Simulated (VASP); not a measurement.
A run of VASP 6.6.1 is set up as follows.

INCAR

```
SYSTEM = MgO
ALGO     = Normal         ! electronic algorithm
EDIFF    = 1E-6           ! SCF threshold, eV
ENCUT    = 600            ! plane-wave cutoff, eV
GGA      = PS             ! functional
GGA_COMPAT= .False.      
ISIF     = 2              ! what is computed and relaxed
ISMEAR   = -1             ! smearing method
LASPH    = .True.         ! aspherical terms in the spheres
LCHARG   = .False.        ! write CHGCAR
LREAL    = .False.        ! projectors in reciprocal space
LWAVE    = .False.        ! write WAVECAR
NBANDS   = 11             ! bands
NELM     = 120            ! most SCF steps
PREC     = Accurate       ! precision mode
SIGMA    = 0.05           ! smearing width, eV
```

Contents of KPOINTS:

```
k-points
0
Gamma
  16 16 16
  0 0 0
```

File POSCAR:

```
MgO
1.0
    0.0000000000      2.1269184909      2.1269184909
    2.1269184909      0.0000000000      2.1269184909
    2.1269184909      2.1269184909      0.0000000000
Mg O
1 1
Direct
    0.0000000000      0.0000000000      0.0000000000
    0.5000000000      0.5000000000      0.5000000000
```

Potentials or basis: VASP PAW PBE potentials, release 64 (Mg, O).

Command:

```bash
$ cat potpaw_PBE.64/Mg/POTCAR potpaw_PBE.64/O/POTCAR > POTCAR
$ mpirun -np 1 vasp_std > vasp.out
```

(1) What does it give for the band gap on the k mesh?

(2) Predict the pressure.

Results:

(1) 4.36 eV.

(2) -4.9 GPa.

Caveat: the cell stands under tension; the PAW data sets were made with another functional, which shifts forces and pressure a little.

Timing: the PBEsol single point behind this (2 atoms in its input) needed 50 s of wall time on one MPI rank of Intel Xeon 8259CL. The host was shared with other jobs, which can slow a run.
